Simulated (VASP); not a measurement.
# WSeS (v_f.b) in VASP: single point with PBEsol+D4

Aim: the single point of WSeS (v_f.b) with PBEsol+D4.

Program: VASP 6.6.1. These are calculated values, not measurements. Logs are shortened: lines on timing, memory, paths and dates and some standing lists are left out, and cuts for length are marked.

## 1. The cell of the first run

The cell holds a slab with vacuum, 3 atoms: a = 3.187 Å, b = 3.187 Å, c = 24.600 Å, α = 90.00°, β = 90.00°, γ = 120.00°.

## 2. Single point, PBEsol+D4

File INCAR:

```
  ALGO = Normal
  DIPOL = 0.5 0.5 0.627
  EDIFF = 1E-6
  ENCUT = 400
  GGA = PS
  GGA_COMPAT = F
  IDIPOL = 3
  ISIF = 2
  ISMEAR = 0
  IVDW = 13
  LASPH = T
  LCHARG = F
  LDIPOL = T
  LREAL = F
  LWAVE = F
  NBANDS = 20
  NELM = 120
  NELMDL = -8
  PREC = Accurate
  SIGMA = 0.04
```

File KPOINTS:

```
k-points
0
Gamma
  12 12 1
```

File POSCAR:

```
WSeS
1.0
    3.1874516748      0.0000000000      0.0000000000
   -1.5937258374      2.7604141237      0.0000000000
    0.0000000000      0.0000000000     24.6000000000
Se W S
1 1 1
Direct
    0.3333333333      0.6666666667      0.5601513541
    0.6666666667      0.3333333333      0.6297794397
    0.3333333333      0.6666666667      0.6922988317
```

Potentials or basis: VASP PAW PBE potentials, release 64 (Se, W_sv, S).

The run is started by

```console
cat potpaw_PBE.64/Se/POTCAR potpaw_PBE.64/W_sv/POTCAR potpaw_PBE.64/S/POTCAR > POTCAR
mpirun -np 1 vasp_std > vasp.out
```

OUTCAR:

```text
EDIFF = 1E-6
   ENCUT = 400
   GGA = PS
   ISIF = 2
   ISMEAR = 0
   IVDW = 13
   LASPH = T
   LREAL = F
   NELM = 120
   NELMDL = -8
   PREC = Accurate

 ion  position               nearest neighbor table
   1  0.333  0.667  0.560-   2 2.51   2 2.51   2 2.51
   2  0.667  0.333  0.630-   3 2.40   3 2.40   3 2.40   1 2.51   1 2.51   1 2.51
   3  0.333  0.667  0.692-   2 2.40   2 2.40   2 2.40

  LATTYP: Found a hexagonal cell.
 ALAT       =     3.1874516748
 C/A-ratio  =     7.7177640667

  Lattice vectors:

 A1 = (   3.1874516748,   0.0000000000,   0.0000000000)
 A2 = (  -1.5937258374,   2.7604141237,   0.0000000000)
 A3 = (   0.0000000000,   0.0000000000,  24.6000000000)

Analysis of symmetry for initial positions (statically):
=====================================================================
 Subroutine PRICEL returns:
 Original cell was already a primitive cell.

 Routine SETGRP: Setting up the symmetry group for a
 hexagonal supercell.

 Subroutine GETGRP returns: Found  6 space group operations
 (whereof  6 operations were pure point group operations)
 out of a pool of 24 trial point group operations.

The static configuration has the point symmetry C_3v.

Analysis of symmetry for dynamics (positions and initial velocities):
=====================================================================
 Subroutine PRICEL returns:
 Original cell was already a primitive cell.

 Routine SETGRP: Setting up the symmetry group for a
 hexagonal supercell.

 Subroutine GETGRP returns: Found  6 space group operations
 (whereof  6 operations were pure point group operations)
 out of a pool of 24 trial point group operations.

The dynamic configuration has the point symmetry C_3v.

 Subroutine INISYM returns: Found  6 space group operations
 (whereof  6 operations are pure point group operations),
 and found     1 'primitive' translations

----------------------------------------------------------------------------------------

                                     Primitive cell

  volume of cell :     216.4477

  direct lattice vectors                    reciprocal lattice vectors
     3.187451675  0.000000000  0.000000000     0.313730247  0.181132242  0.000000000
    -1.593725837  2.760414124  0.000000000     0.000000000  0.362264485  0.000000000
     0.000000000  0.000000000 24.600000000     0.000000000  0.000000000  0.040650407

  length of vectors
     3.187451675  3.187451675 24.600000000     0.362264485  0.362264485  0.040650407

  position of ions in fractional coordinates (direct lattice)
     0.333333333  0.666666667  0.560151354
     0.666666667  0.333333333  0.629779440
     0.333333333  0.666666667  0.692298832

  ion indices of the primitive-cell ions
   primitive index   ion index
                 1           1
                 2           2
                 3           3

----------------------------------------------------------------------------------------

 KPOINTS: k-points

Automatic generation of k-mesh.
 Grid dimensions read from file:
 generate k-points for:   12   12    1

 Generating k-lattice:

  Cartesian coordinates                     Fractional coordinates (reciprocal lattice)
     0.026144187  0.015094354  0.000000000     0.083333333  0.000000000  0.000000000
     0.000000000  0.030188707  0.000000000     0.000000000  0.083333333  0.000000000
     0.000000000  0.000000000  0.040650407     0.000000000  0.000000000  1.000000000

  Length of vectors
     0.030188707  0.030188707  0.040650407

  Shift w.r.t. Gamma in fractional coordinates (k-lattice)
     0.000000000  0.000000000  0.000000000

 Subroutine IBZKPT returns following result:
 ===========================================

 Found     19 irreducible k-points:

 Following reciprocal coordinates:
            Coordinates               Weight
  0.000000  0.000000  0.000000      1.000000
  0.083333 -0.000000  0.000000      6.000000
  0.166667 -0.000000  0.000000      6.000000
  0.250000  0.000000  0.000000      6.000000
  0.333333  0.000000  0.000000      6.000000
  0.416667  0.000000  0.000000      6.000000
[... 11 lines left out ...]
  0.333333  0.250000  0.000000     12.000000
  0.333333  0.333333  0.000000      2.000000
   k-points           NKPTS =     19   k-points in BZ     NKDIM =     19   number of bands    NBANDS=     20
   number of dos      NEDOS =    301   number of ions     NIONS =      3
   total plane-waves  NPLWV =  92160
   dimension x,y,z NGX =    24 NGY =   24 NGZ =  160
   dimension x,y,z NGXF=    48 NGYF=   48 NGZF=  320
   ions per type =               1   1   1
   NGX,Y,Z   is equivalent  to a cutoff of  12.52, 12.52, 10.81 a.u.
   NGXF,Y,Z  is equivalent  to a cutoff of  25.04, 25.04, 21.63 a.u.
 SYSTEM =  unknown system
   PREC   = accura    normal or accurate (medium, high low for compatibility)
   ISTART =      0    job   : 0-new  1-cont  2-samecut
   ICHARG =      2    charge: 1-file 2-atom 10-const
   ISPIN  =      1    spin polarized calculation?
   LNONCOLLINEAR =      F non collinear calculations
   LSORBIT =      F    spin-orbit coupling
   LASPH  =      T    aspherical Exc in radial PAW
   ENCUT  =  400.0 eV  29.40 Ry    5.42 a.u.   5.20  5.20 40.12*2*pi/ulx,y,z
   NELM   =    120;   NELMIN=  2; NELMDL= -8     # of ELM steps
   EDIFF  = 0.1E-05   stopping-criterion for ELM
   LREAL  =      F    real-space projection
   EDIFFG = 0.1E-04   stopping-criterion for IOM
   NSW    =      0    number of steps for IOM
   IBRION =     -1    ionic relax: 0-MD 1-quasi-New 2-CG
   NFREE  =      0    steps in history (QN), initial steepest desc. (CG)
   ISIF   =      2    stress and relaxation
   ISYM   =      2    0-nonsym 1-usesym 2-fastsym
   POTIM  = 0.5000    time-step for ionic-motion
   TEBEG  =    0.0;   TEEND  =   0.0 temperature during run
   PSTRESS=    0.0 pullay stress
   NELECT =      26.0000    total number of electrons
   NUPDOWN=      -1.0000    fix difference up-down
   EMIN   =  10.00;   EMAX   =-10.00  energy-range for DOS
   EFERMI =   0.00;   METHOD = LEGACY
   ISMEAR =     0;   SIGMA  =   0.04  broadening in eV -4-tet -1-fermi 0-gaus
   EFERMI_NEDOS =   21; number of points for ismear=-14 and -15
   IALGO  =     38    algorithm
   IMIX   =      4    mixing-type and parameters
     AMIX     =   0.40;   BMIX     =  1.00
     AMIX_MAG =   1.60;   BMIX_MAG =  1.00
  volume/ion in A,a.u.               =      72.15       486.89
  Fermi-wavevector in a.u.,A,eV,Ry     =   0.807759  1.526443  8.877449  0.652474
  Thomas-Fermi vector in A             =   1.916438
   LORBIT       =      0    0 simple, 1 ext, 2 COOP (PROOUT), +10 PAW based schemes
   GGA     = PS    functional components
   LHFCALC =     F    Hartree Fock is set to
   AEXX    =    0.0000 exact exchange contribution
   IVDW    =    13    specifies the selected vdW correction
   LEPSILON=     F    determine dielectric tensor
   LRPA    =     F    only Hartree local field effects (RPA)
 non-spin polarized calculation
 Gauss-broadening in eV      SIGMA  =   0.04
  energy-cutoff  :      400.00
  volume of cell :      216.45
 maximum number of plane-waves:      3961
 NGX is ok and might be reduce to    24
   NGX = 11   NGY = 11   NGZ = 81

 dipolmoment           0.000000      0.000000     -0.000021 electrons x Angstroem

 number of electron      25.9999999 magnetization

 dipolmoment           0.000000      0.000000      0.033292 electrons x Angstroem

 Free energy of the ion-electron system (eV)
  ---------------------------------------------------
  ext. energy  EPLUGINS =         0.00000000
  ---------------------------------------------------
  free energy    TOTEN  =       -24.20839675 eV

  energy without entropy =      -24.20839675  energy(sigma->0) =      -24.20839675

 E-fermi :  -2.0460     XC(G=0):  -3.2638

 val. band max:       -2.3582045535   @ k =   0.3333   0.3333   0.0000
 cond. band min:      -0.5579768411   @ k =   0.1667   0.1667   0.0000
 fundamental gap:      1.8002277124
 Fermi energy:        -2.0459613053

 k-point     1 :       0.0000    0.0000    0.0000
  band No.  band energies     occupation
      1     -76.2261      2.00000
      2     -40.5158      2.00000
      3     -40.3190      2.00000
      4     -40.3190      2.00000
      5     -17.3468      2.00000
      6     -15.7731      2.00000
[... 12 lines left out ...]
     19       2.9288      0.00000
     20       3.0833      0.00000

 k-point     2 :       0.0833   -0.0000    0.0000
  band No.  band energies     occupation
      1     -76.2250      2.00000
      2     -40.5116      2.00000
      3     -40.3416      2.00000
      4     -40.3243      2.00000
      5     -17.2298      2.00000
      6     -15.7197      2.00000
[... 12 lines left out ...]
     19       3.1879      0.00000
     20       3.2279      0.00000

 k-point     3 :       0.1667   -0.0000    0.0000
  band No.  band energies     occupation
      1     -76.2220      2.00000
      2     -40.5002      2.00000
      3     -40.4031      2.00000
      4     -40.3386      2.00000
      5     -16.8944      2.00000
      6     -15.5677      2.00000
[... 12 lines left out ...]
     19       3.6195      0.00000
     20       3.6667      0.00000

 k-point     4 :       0.2500    0.0000    0.0000
  band No.  band energies     occupation
      1     -76.2178      2.00000
      2     -40.4863      2.00000
      3     -40.4840      2.00000
      4     -40.3581      2.00000
      5     -16.3890      2.00000
      6     -15.3429      2.00000
[... 314 lines left out ...]
 k-point    18 :       0.3333    0.2500    0.0000
  band No.  band energies     occupation
      1     -76.2081      2.00000
      2     -40.5914      2.00000
      3     -40.4926      2.00000
      4     -40.4471      2.00000
      5     -14.8555      2.00000
      6     -14.6542      2.00000
[... 12 lines left out ...]
     19       5.2167      0.00000
     20       6.5347      0.00000

 k-point    19 :       0.3333    0.3333    0.0000
  band No.  band energies     occupation
      1     -76.2075      2.00000
      2     -40.5652      2.00000
      3     -40.5326      2.00000
      4     -40.4450      2.00000
      5     -14.7580      2.00000
      6     -14.5968      2.00000
[... 12 lines left out ...]
     19       4.6010      0.00000
     20       6.8191      0.00000

------------------------ aborting loop because EDIFF is reached ----------------------------------------

 vacuum level on the upper side and lower side of the slab       (xc-potential included)         0.326        -0.343

  DFT-D4 for vdW energy calculation

  Edisp (eV):   -0.55598

  FORCE on cell =-STRESS in cart. coord.  units (eV):
  Direction    XX          YY          ZZ          XY          YZ          ZX
  --------------------------------------------------------------------------------------
  -------------------------------------------------------------------------------------
  Total       0.13502     0.13502     0.08645     0.00000     0.00000     0.00000
  in kB       0.99946     0.99946     0.63995     0.00000     0.00000     0.00000
  external pressure =        0.88 kB  Pullay stress =        0.00 kB

 VOLUME and BASIS-vectors are now :
 -----------------------------------------------------------------------------
  energy-cutoff  :      400.00
  volume of cell :      216.45
      direct lattice vectors                 reciprocal lattice vectors
     3.187451675  0.000000000  0.000000000     0.313730247  0.181132242  0.000000000
    -1.593725837  2.760414124  0.000000000     0.000000000  0.362264485  0.000000000
     0.000000000  0.000000000 24.600000000     0.000000000  0.000000000  0.040650407

 POSITION                                       TOTAL-FORCE (eV/Angst)
 -----------------------------------------------------------------------------------
     -0.00000      1.84028     13.77972         0.000000     -0.000000     -0.037279
      1.59373      0.92014     15.49257         0.000000      0.000000      0.009546
     -0.00000      1.84028     17.03055        -0.000000     -0.000000      0.027733
 -----------------------------------------------------------------------------------
    total drift:                               -0.000000      0.000000      0.000124

  FREE ENERGIE OF THE ION-ELECTRON SYSTEM (eV)
  ---------------------------------------------------
  free  energy   TOTEN  =       -24.7643811668 eV

  energy  without entropy=      -24.7643811668  energy(sigma->0) =      -24.76438117

 vacuum level on the upper side and lower side of the slab         3.362         2.665
```

Wall time 3.8 min (1 thread of AMD EPYC 7R13, shared host); peak memory 0.29 GiB.

Results:

```yaml
Free_energy: -24.7644 eV
Largest_force: 0.037 eV/Å
Band_gap_on_the_k_mesh: 1.80 eV, indirect (least direct gap 1.92 eV)
Dispersion_energy_per_atom: -0.185 eV
```

Forces in eV/Å, atoms in the order of the input:
```
Se   0.000  0.000 -0.037
W    0.000  0.000  0.010
S    0.000  0.000  0.028
```

Levels at points of the mesh, in eV from the valence-band top:
```csv
k point,band 10,band 11,band 12,band 13,band 14,band 15,band 16,band 17
"(0.00, 0.00, 0.00)",-2.38,-1.17,-1.17,-0.21,3.09,3.09,3.37,3.37
"(0.50, 0.00, 0.00)",-3.22,-2.23,-0.96,-0.88,2.88,3.11,3.95,4.76
```

Caveat: the PAW data sets were made with another functional, which shifts forces and pressure a little; spin-orbit coupling is left out, which moves the levels of the heavy elements.
